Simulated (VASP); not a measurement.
# P (C2/m) in VASP: a series of runs

Runs on P. Level: r2SCAN. Tasks: single point.

Program: VASP 6.6.1. These are calculated values, not measurements. Logs are shortened: lines on timing, memory, paths and dates and some standing lists are left out, and cuts for length are marked.

**1. The cell of the first run**

The structure is monoclinic, space group C2/m (No. 12). The conventional cell has a = 9.412 Å, b = 8.366 Å, c = 5.557 Å, α = 90.00°, β = 90.14°, γ = 90.00°. Within 2.8 Å of P (site symmetry m) lie 3 P at 2.14 to 2.17 Å. Within 2.9 Å of P (site symmetry m) lie 3 P at 2.17 Å. P (site symmetry 1) has 3 P at 2.14 to 2.17 Å within 2.8 Å.

**2. Single point, r2SCAN (strain -0.025 along x and y, +0.000 along z)**

File POSCAR:

```
P
1.0
    4.7062315606     -4.1831107724      0.0039727382
    4.7062315606      4.1831107724      0.0039727382
   -0.0186471590      0.0000000000      5.5570947015
P
8
Direct
    0.8445541634      0.8445541634      0.2497776141
    0.1554458366      0.1554458366      0.7502223859
    0.7147119175      0.7147119175      0.5725434636
    0.2852880825      0.2852880825      0.4274565364
    0.5201056102      0.7754040928      0.2507555601
    0.2245959072      0.4798943898      0.7492444399
    0.4798943898      0.2245959072      0.7492444399
    0.7754040928      0.5201056102      0.2507555601
```

File INCAR.step1:

```
SYSTEM = P
PREC = Accurate
ENCUT = 520
ISMEAR = 0
SIGMA = 0.05
LREAL = .False.
LASPH = .True.
NELM = 60
NBANDS = 30
GGA = PE
ALGO = Normal
EDIFF = 1E-4
LWAVE = .True.
LCHARG = .False.
```

File INCAR.step2:

```
SYSTEM = P
PREC = Accurate
ENCUT = 520
EDIFF = 1E-6
ISMEAR = 0
SIGMA = 0.05
LREAL = .False.
LASPH = .True.
NELM = 60
ALGO = Normal
ISIF = 2
LWAVE = .False.
LCHARG = .True.
METAGGA = R2SCAN
LMIXTAU = .True.
LELF = .True.
LVHAR = .True.
NBANDS = 30
ISTART = 1
```

File KPOINTS:

```
regular mesh
0
Gamma
  4 4 4
  0 0 0
```

Potentials or basis: VASP PAW PBE potentials, release 64 (P).

Launch:

```
$ cat potpaw_PBE.64/P/POTCAR > POTCAR
$ cp INCAR.step1 INCAR
$ mpirun -np 1 vasp_std > vasp.out
$ cp INCAR.step2 INCAR
$ mpirun -np 1 vasp_std > vasp.out
```

OUTCAR:

```text
SYSTEM = P
   PREC = Accurate
   ENCUT = 520
   EDIFF = 1E-6
   ISMEAR = 0
   LREAL = .False.
   LASPH = .True.
   NELM = 60
   ISIF = 2
   METAGGA = R2SCAN
   ISTART = 1

 ion  position               nearest neighbor table
   1  0.845  0.845  0.250-   5 2.14   8 2.14   3 2.17
   2  0.155  0.155  0.750-   6 2.14   7 2.14   4 2.17
   3  0.715  0.715  0.573-   1 2.17   5 2.17   8 2.17
   4  0.285  0.285  0.427-   2 2.17   6 2.17   7 2.17
   5  0.520  0.775  0.251-   8 2.14   1 2.14   3 2.17
   6  0.225  0.480  0.749-   7 2.14   2 2.14   4 2.17
   7  0.480  0.225  0.749-   6 2.14   2 2.14   4 2.17
   8  0.775  0.520  0.251-   5 2.14   1 2.14   3 2.17

  LATTYP: Found a base centered monoclinic cell.
 ALAT       =     9.4124664748
 B/A-ratio  =     0.8888447643
 C/A-ratio  =     0.5904006141
 COS(beta)  =    -0.0025113997

  Lattice vectors:

 A1 = (   4.7062315606,  -4.1831107724,   0.0039727382)
 A2 = (   4.7062315606,   4.1831107724,   0.0039727382)
 A3 = (  -0.0186471590,   0.0000000000,   5.5570947015)

Analysis of symmetry for initial positions (statically):
=====================================================================
 Subroutine PRICEL returns:
 Original cell was already a primitive cell.

 Routine SETGRP: Setting up the symmetry group for a
 base centered monoclinic supercell.

 Subroutine GETGRP returns: Found  4 space group operations
 (whereof  4 operations were pure point group operations)
 out of a pool of  4 trial point group operations.

The static configuration has the point symmetry C_2h.

Analysis of symmetry for dynamics (positions and initial velocities):
=====================================================================
 Subroutine PRICEL returns:
 Original cell was already a primitive cell.

 Routine SETGRP: Setting up the symmetry group for a
 base centered monoclinic supercell.

 Subroutine GETGRP returns: Found  4 space group operations
 (whereof  4 operations were pure point group operations)
 out of a pool of  4 trial point group operations.

The dynamic configuration has the point symmetry C_2h.

 Subroutine INISYM returns: Found  4 space group operations
 (whereof  4 operations are pure point group operations),
 and found     1 'primitive' translations

----------------------------------------------------------------------------------------

                                     Primitive cell

  volume of cell :     218.8022

  direct lattice vectors                    reciprocal lattice vectors
     4.706231561 -4.183110772  0.003972738     0.106241815 -0.119528271  0.000356501
     4.706231561  4.183110772  0.003972738     0.106241815  0.119528271  0.000356501
    -0.018647159  0.000000000  5.557094701    -0.000151903  0.000000000  0.179949636

  length of vectors
     6.296590110  6.296590110  5.557125987     0.159920162  0.159920162  0.179949700

  position of ions in fractional coordinates (direct lattice)
     0.844554163  0.844554163  0.249777614
     0.155445837  0.155445837  0.750222386
     0.714711917  0.714711917  0.572543464
     0.285288083  0.285288083  0.427456536
     0.520105610  0.775404093  0.250755560
     0.224595907  0.479894390  0.749244440
     0.479894390  0.224595907  0.749244440
     0.775404093  0.520105610  0.250755560

  ion indices of the primitive-cell ions
   primitive index   ion index
                 1           1
                 2           2
                 3           3
                 4           4
                 5           5
                 6           6
                 7           7
                 8           8

----------------------------------------------------------------------------------------

 KPOINTS: regular mesh

Automatic generation of k-mesh.
 Grid dimensions read from file:
 generate k-points for:    4    4    4

 Generating k-lattice:

  Cartesian coordinates                     Fractional coordinates (reciprocal lattice)
     0.026560454 -0.029882068  0.000089125     0.250000000 -0.000000000  0.000000000
[... 47 lines left out ...]
 non-spin polarized calculation
 Gauss-broadening in eV      SIGMA  =   0.05
  energy-cutoff  :      520.00
  volume of cell :      218.80
 maximum number of plane-waves:      5927
 NGX is ok and might be reduce to    48

 number of electron      40.0000001 magnetization

 Free energy of the ion-electron system (eV)
  ---------------------------------------------------
  ext. energy  EPLUGINS =         0.00000000
  ---------------------------------------------------
  free energy    TOTEN  =       -70.68328228 eV

  energy without entropy =      -70.68328228  energy(sigma->0) =      -70.68328228

 E-fermi :   1.1288     XC(G=0):  -8.3608

 val. band max:        0.9148646109   @ k =   0.5000   0.0000   0.5000
 cond. band min:       4.2588543049   @ k =   0.0000   0.0000   0.0000
 fundamental gap:      3.3439896939
 Fermi energy:         1.1287778185

 k-point     1 :       0.0000    0.0000    0.0000
  band No.  band energies     occupation
      1     -14.5330      2.00000
      2     -14.3043      2.00000
      3      -7.0933      2.00000
      4      -7.0075      2.00000
      5      -6.8907      2.00000
      6      -6.7809      2.00000
[... 22 lines left out ...]
     29       7.4409      0.00000
     30       8.3713      0.00000

 k-point     2 :       0.2500   -0.0000    0.0000
  band No.  band energies     occupation
      1     -14.5025      2.00000
      2     -14.3320      2.00000
      3      -7.1233      2.00000
      4      -6.9889      2.00000
      5      -6.8557      2.00000
      6      -6.8155      2.00000
[... 22 lines left out ...]
     29       6.9737      0.00000
     30       7.7983      0.00000

 k-point     3 :       0.5000   -0.0000    0.0000
  band No.  band energies     occupation
      1     -14.4537      2.00000
      2     -14.3781      2.00000
      3      -7.1235      2.00000
      4      -7.0126      2.00000
      5      -6.8995      2.00000
      6      -6.7371      2.00000
[... 682 lines left out ...]
     29       6.6077      0.00000
     30       6.8978      0.00000

 k-point    24 :       0.5000    0.5000    0.5000
  band No.  band energies     occupation
      1     -14.3955      2.00000
      2     -14.3713      2.00000
      3      -7.2652      2.00000
      4      -7.1942      2.00000
      5      -7.0931      2.00000
      6      -7.0071      2.00000
[... 22 lines left out ...]
     29       6.6795      0.00000
     30       6.7279      0.00000

------------------------ aborting loop because EDIFF is reached ----------------------------------------

  FORCE on cell =-STRESS in cart. coord.  units (eV):
  Direction    XX          YY          ZZ          XY          YZ          ZX
  --------------------------------------------------------------------------------------
  -------------------------------------------------------------------------------------
  Total        4.2995477      4.2973725      0.4932041      0.0000000      0.0000000     -0.0185067
  in kB       31.4834036     31.4674754      3.6114831      0.0000000      0.0000000     -0.1355152
  external PRESSURE =      22.1874540 kB  Pullay stress =       0.0000000 kB

 VOLUME and BASIS-vectors are now :
 -----------------------------------------------------------------------------
  energy-cutoff  :      520.00
  volume of cell :      218.80
      direct lattice vectors                 reciprocal lattice vectors
     4.706231561 -4.183110772  0.003972738     0.106241815 -0.119528271  0.000356501
     4.706231561  4.183110772  0.003972738     0.106241815  0.119528271  0.000356501
    -0.018647159  0.000000000  5.557094701    -0.000151903  0.000000000  0.179949636

 POSITION                                       TOTAL-FORCE (eV/Angst)
 -----------------------------------------------------------------------------------
      7.94468      0.00000      1.39475         1.054668     -0.000000     -0.042215
      1.44914      0.00000      4.17029        -1.054668     -0.000000      0.042215
      6.71652      0.00000      3.18736         0.009599     -0.000000      0.098472
      2.67729      0.00000      2.37768        -0.009599     -0.000000     -0.098472
      6.09229      1.06794      1.39862        -0.525697      0.902055     -0.051748
      3.30152      1.06794      4.16642         0.525697      0.902055      0.051748
      3.30152     -1.06794      4.16642         0.525697     -0.902055      0.051748
      6.09229     -1.06794      1.39862        -0.525697     -0.902055     -0.051748
 -----------------------------------------------------------------------------------
    total drift:                               -0.000000      0.000000     -0.000000

  FREE ENERGIE OF THE ION-ELECTRON SYSTEM (eV)
  ---------------------------------------------------
  free  energy   TOTEN  =       -70.6832822765 eV

  energy  without entropy=      -70.6832822764  energy(sigma->0) =      -70.68328228
```

Run time: 5.2 min. Hardware: 1 thread of AMD EPYC 9R45 (Zen 5), shared host; peak memory 0.35 GiB.

What came out:

* Free energy: -70.6833 eV
* Pressure: 2.2 GPa
* Largest force: 1.056 eV/Å
* Band gap on the k mesh: 3.34 eV (least direct gap 3.73 eV)

Forces in eV/Å, atoms in the order of the input:
```
P    1.055  0.000 -0.042
P   -1.055  0.000  0.042
P    0.010  0.000  0.098
P   -0.010  0.000 -0.098
P   -0.526  0.902 -0.052
P    0.526  0.902  0.052
P    0.526 -0.902  0.052
P   -0.526 -0.902 -0.052
```

Caveat: the cell differs from its parent crystal (strain -0.025 along x and y, +0.000 along z); the PAW data sets were made with another functional, which shifts forces and pressure a little. A k mesh can miss the band edges.

**3. Single point, r2SCAN (strain +0.000 along x and y, -0.025 along z)**

POSCAR, as its differences from that of step 2:

```diff
@@ -2,5 +2,5 @@
 1.0
-    4.7062315606     -4.1831107724      0.0039727382
-    4.7062315606      4.1831107724      0.0039727382
-   -0.0186471590      0.0000000000      5.5570947015
+    4.8269041647     -4.2903700230      0.0038734197
+    4.8269041647      4.2903700230      0.0038734197
+   -0.0191252913      0.0000000000      5.4181673340
 P
```

File INCAR.step1:

```
SYSTEM = P
ALGO = Normal
EDIFF = 1E-4
ENCUT = 520
GGA = PE
ISMEAR = 0
LASPH = .True.
LCHARG = .False.
LREAL = .False.
LWAVE = .True.
NBANDS = 30
NELM = 100
PREC = Accurate
SIGMA = 0.05
```

File INCAR.step2:

```
SYSTEM = P
ALGO = Normal
EDIFF = 1E-6
ENCUT = 520
ISIF = 2
ISMEAR = 0
ISTART = 1
LASPH = .True.
LCHARG = .True.
LELF = .True.
LMIXTAU = .True.
LREAL = .False.
LVHAR = .True.
LWAVE = .False.
METAGGA = R2SCAN
NBANDS = 30
NELM = 100
PREC = Accurate
SIGMA = 0.05
```

File KPOINTS:

```
k-points
0
Gamma
  4 4 4
  0 0 0
```

Potentials or basis: VASP PAW PBE potentials, release 64 (P).

Launch:

```
$ cat potpaw_PBE.64/P/POTCAR > POTCAR
$ cp INCAR.step1 INCAR
$ mpirun -np 1 vasp_std > vasp.out
$ cp INCAR.step2 INCAR
$ mpirun -np 1 vasp_std > vasp.out
```

Wall time 5 min (1 thread of AMD EPYC 9R45 (Zen 5), shared host); peak memory 0.34 GiB.

Results (log left out):

```
Free energy            : -70.7357 eV
Pressure               : 0.7 GPa
Largest force          : 0.875 eV/Å
Band gap on the k mesh : 3.39 eV (least direct gap 3.71 eV)
```

Forces in eV/Å, atoms in the order of the input:
```
P   -0.049  0.000 -0.284
P    0.049  0.000  0.284
P    0.002  0.000  0.875
P   -0.002  0.000 -0.875
P    0.024 -0.051 -0.283
P   -0.024 -0.051  0.283
P   -0.024  0.051  0.283
P    0.024  0.051 -0.283
```

Stress tensor (GPa, compression positive):
```
-0.09  0.00  0.02
 0.00 -0.13  0.00
 0.02  0.00  2.46
```

Levels at points of the mesh, in eV from the valence-band top:
| k point | band 17 | band 18 | band 19 | band 20 | band 21 | band 22 | band 23 | band 24 |
| --- | --- | --- | --- | --- | --- | --- | --- | --- |
| (0.00, 0.00, 0.00) | -0.55 | -0.52 | -0.36 | -0.32 | 3.39 | 3.90 | 4.17 | 4.18 |
| (0.50, 0.00, 0.00) | -0.56 | -0.46 | -0.35 | -0.27 | 3.90 | 4.03 | 4.30 | 4.39 |
| (0.50, 0.50, 0.00) | -0.65 | -0.54 | -0.26 | -0.19 | 3.60 | 4.08 | 4.11 | 4.13 |
| (0.00, 0.00, 0.50) | -0.77 | -0.62 | -0.35 | -0.19 | 4.50 | 4.57 | 4.71 | 4.98 |
| (0.50, 0.00, 0.50) | -0.64 | -0.34 | -0.26 | 0.00 | 3.77 | 4.04 | 4.46 | 4.51 |
| (0.50, 0.50, 0.50) | -0.63 | -0.46 | -0.45 | -0.43 | 3.94 | 3.95 | 4.12 | 4.39 |

Caveat: the cell differs from its parent crystal (strain +0.000 along x and y, -0.025 along z); the PAW data sets were made with another functional, which shifts forces and pressure a little.

**4. Single point, r2SCAN (strain -0.025 along x and y, +0.025 along z)**

POSCAR, as its differences from that of step 3:

```diff
@@ -2,5 +2,5 @@
 1.0
-    4.8269041647     -4.2903700230      0.0038734197
-    4.8269041647      4.2903700230      0.0038734197
-   -0.0191252913      0.0000000000      5.4181673340
+    4.7062315606     -4.1831107724      0.0040720567
+    4.7062315606      4.1831107724      0.0040720567
+   -0.0186471590      0.0000000000      5.6960220690
 P
```

File INCAR.step1:

```
SYSTEM = P
  PREC = Accurate
  ENCUT = 520
  ISMEAR = 0
  SIGMA = 0.05
  LREAL = .FALSE.
  LASPH = .TRUE.
  NELM = 100
  NBANDS = 30
  GGA = PE
  ALGO = Normal
  EDIFF = 1E-4
  LWAVE = .TRUE.
  LCHARG = .FALSE.
```

File INCAR.step2:

```
SYSTEM = P
  PREC = Accurate
  ENCUT = 520
  EDIFF = 1E-6
  ISMEAR = 0
  SIGMA = 0.05
  LREAL = .FALSE.
  LASPH = .TRUE.
  NELM = 100
  ALGO = Normal
  ISIF = 2
  LWAVE = .FALSE.
  LCHARG = .TRUE.
  METAGGA = R2SCAN
  LMIXTAU = .TRUE.
  LELF = .TRUE.
  LVHAR = .TRUE.
  NBANDS = 30
  ISTART = 1
```

File KPOINTS:

```
Automatic mesh
0
G
  4 4 4
  0 0 0
```

Launch:

```
$ cat potpaw_PBE.64/P/POTCAR > POTCAR
$ cp INCAR.step1 INCAR
$ mpirun -np 1 vasp_std > vasp.out
$ cp INCAR.step2 INCAR
$ mpirun -np 1 vasp_std > vasp.out
```

It took 5.3 min on 1 thread of AMD EPYC 9R45 (Zen 5), shared host; peak memory 0.35 GiB.

It converged, with:

```
Free energy            : -70.6451 eV
Pressure               : 0.9 GPa
Largest force          : 0.953 eV/Å
Band gap on the k mesh : 3.29 eV (least direct gap 3.60 eV)
```

Forces in eV/Å, atoms in the order of the input:
```
P    0.905  0.000  0.298
P   -0.905  0.000 -0.298
P    0.005  0.000 -0.942
P   -0.005  0.000  0.942
P   -0.449  0.779  0.286
P    0.449  0.779 -0.286
P    0.449 -0.779 -0.286
P   -0.449 -0.779  0.286
```

Stress tensor (GPa, compression positive):
```
 2.60  0.00 -0.03
 0.00  2.63  0.00
-0.03  0.00 -2.58
```

Levels at points of the mesh, in eV from the valence-band top:
```tsv
k point	band 16	band 17	band 18	band 19	band 20	band 21	band 22	band 23	band 24	band 25
(0.00, 0.00, 0.00)	-0.59	-0.58	-0.54	-0.54	-0.44	3.29	3.79	3.99	4.05	4.99
(0.50, 0.00, 0.00)	-0.87	-0.61	-0.50	-0.37	-0.31	3.84	4.02	4.24	4.27	5.03
(0.50, 0.50, 0.00)	-0.96	-0.72	-0.66	-0.28	-0.22	3.75	3.97	4.04	4.06	4.19
(0.00, 0.00, 0.50)	-1.14	-1.13	-0.91	-0.37	-0.28	4.04	4.43	4.50	4.60	5.07
(0.50, 0.00, 0.50)	-1.03	-0.70	-0.32	-0.24	0.00	3.60	3.80	4.52	4.63	4.90
(0.50, 0.50, 0.50)	-0.96	-0.61	-0.58	-0.54	-0.54	3.90	4.06	4.19	4.24	4.56
```

Caveat: the cell differs from its parent crystal (strain -0.025 along x and y, +0.025 along z); the stress differs along the axes, from -3 to 3 GPa; the PAW data sets were made with another functional, which shifts forces and pressure a little. A k mesh can miss the band edges.

**5. Single point, r2SCAN (strain -0.025 along x and y, +0.050 along z)**

POSCAR, as its differences from that of step 4:

```diff
@@ -2,5 +2,5 @@
 1.0
-    4.7062315606     -4.1831107724      0.0040720567
-    4.7062315606      4.1831107724      0.0040720567
-   -0.0186471590      0.0000000000      5.6960220690
+    4.7062315606     -4.1831107724      0.0041713751
+    4.7062315606      4.1831107724      0.0041713751
+   -0.0186471590      0.0000000000      5.8349494366
 P
```

File INCAR.step1:

```
SYSTEM = P
ALGO = Normal ; EDIFF = 1E-4
ENCUT = 520 ; GGA = PE
ISMEAR = 0 ; LASPH = .True.
LCHARG = .False. ; LREAL = .False.
LWAVE = .True. ; NBANDS = 30
NELM = 100 ; PREC = Accurate
SIGMA = 0.05
```

File INCAR.step2:

```
SYSTEM = P
ALGO = Normal ; EDIFF = 1E-7
ENCUT = 520 ; ISIF = 2
ISMEAR = 0 ; ISTART = 1
LASPH = .True. ; LCHARG = .False.
LMIXTAU = .True. ; LREAL = .False.
LWAVE = .False. ; METAGGA = R2SCAN
NBANDS = 30 ; NELM = 100
PREC = Accurate ; SIGMA = 0.05
```

File KPOINTS:

```
k-points
0
Gamma
  4 4 4
  0 0 0
```

Launch:

```
$ cat potpaw_PBE.64/P/POTCAR > POTCAR
$ cp INCAR.step1 INCAR
$ mpirun -np 1 vasp_std > vasp.out
$ cp INCAR.step2 INCAR
$ mpirun -np 1 vasp_std > vasp.out
```

Wall time 7.5 min (1 thread of AMD EPYC 9R45 (Zen 5), shared host); peak memory 0.38 GiB.

The run converged. Its results:

| Quantity | Value |
| --- | --- |
| Free energy | -70.5144 eV |
| Pressure | -0.2 GPa |
| Largest force | 1.839 eV/Å |
| Band gap on the k mesh | 3.23 eV (least direct gap 3.46 eV) |

Forces on the atoms (eV/Å):
```
P    0.783  0.000  0.591
P   -0.783  0.000 -0.591
P    0.001  0.000 -1.839
P   -0.001  0.000  1.839
P   -0.387  0.679  0.578
P    0.387  0.679 -0.578
P    0.387 -0.679 -0.578
P   -0.387 -0.679  0.578
```

Stress tensor (GPa, compression positive):
```
 2.16  0.00 -0.04
 0.00  2.21  0.00
-0.04  0.00 -5.07
```

Levels at points of the mesh, in eV from the valence-band top:
```
           k point  band 18  band 19  band 20  band 21  band 22  band 23
(0.00, 0.00, 0.00)    -0.54    -0.52    -0.46     3.23     3.71     3.90
(0.50, 0.00, 0.00)    -0.49    -0.37    -0.29     3.77     3.98     4.14
(0.50, 0.50, 0.00)    -0.68    -0.26    -0.20     3.72     3.88     3.95
(0.00, 0.00, 0.50)    -0.89    -0.35    -0.30     3.83     4.25     4.30
(0.50, 0.00, 0.50)    -0.31    -0.23     0.00     3.46     3.64     4.46
(0.50, 0.50, 0.50)    -0.56    -0.55    -0.55     3.79     3.94     4.04
```

Caveat: the cell differs from its parent crystal (strain -0.025 along x and y, +0.050 along z); the stress differs along the axes, from -5 to 2 GPa; the PAW data sets were made with another functional, which shifts forces and pressure a little.

**6. The runs side by side**

```tsv
cell	gap on the mesh (eV)	pressure (GPa)	largest force (eV/Å)
a = 6.297, b = 6.297, c = 5.557 Å, angles 90.1, 90.1, 83.3°, 8 atoms	3.34	2.2	1.06
a = 6.458, b = 6.458, c = 5.418 Å, angles 90.1, 90.1, 83.3°, 8 atoms	3.39	0.7	0.88
a = 6.297, b = 6.297, c = 5.696 Å, angles 90.1, 90.1, 83.3°, 8 atoms	3.29	0.9	0.95
a = 6.297, b = 6.297, c = 5.835 Å, angles 90.1, 90.1, 83.3°, 8 atoms	3.23	-0.2	1.84
```

Alike in all rows: task single point; level r2SCAN; potentials or basis VASP PAW PBE potentials, release 64 (P); no spin polarisation; k mesh 4 × 4 × 4; cutoff (eV) 520; smearing gaussian 0.05 eV.

Caveats: the PAW data sets were made with another functional, which shifts forces and pressure a little; the stress differs along the axes, from -3 to 3 GPa (at least some runs); the stress differs along the axes, from -5 to 2 GPa (at least some runs).

Total energies depend on the potentials used, so only differences within one code and one set of settings carry meaning.
